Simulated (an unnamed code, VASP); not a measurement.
**BeS: VASP beside the unnamed code**

```
CELL_PARAMETERS angstrom
0.00000 2.43431 2.43431
2.43431 0.00000 2.43431
2.43431 2.43431 0.00000
ATOMIC_POSITIONS crystal
Be 0.00000 0.00000 0.00000
S 0.25000 0.25000 0.25000
```

Alike in both runs: task single point; functional PBE; k mesh 6 × 6 × 6; occupations fermi-dirac, width 0.5 eV; no spin polarisation.

|  | VASP | unnamed code |
| --- | --- | --- |
| version | VASP 6.6.1 | unnamed code |
| potentials or method | VASP PAW PBE potentials, release 64 (Be, S) | plane waves |
| plane-wave cutoff (eV) | 600 | 420 |
| valence electrons in the cell | 8 | 8 |

|  | VASP | unnamed code | unnamed code less VASP |
| --- | --- | --- | --- |
| pressure (GPa) | 0.5 | 0.5 | -0.04 |

The functional is the same, so the differences come from potentials, cutoffs and numerics.

How long it took:

|  | VASP | unnamed code |
| --- | --- | --- |
| wall time | not given | 0.29 s |
| run on | 1 core | 4 threads |
| processor | Intel Xeon 8259CL | Arm Neoverse V1 |
| launch command | `mpirun -np 1 vasp_std > vasp.out` | `dft run input.yaml --threads 4 --pin off --max-ram 3686MiB --backend cpu --events-out ev --progress --plain --runs-dir out` |

Each run was timed once on a shared host, so it is rough. A time includes anything else that the run computed. The unnamed code was a development build. These times show the scale of the cost.
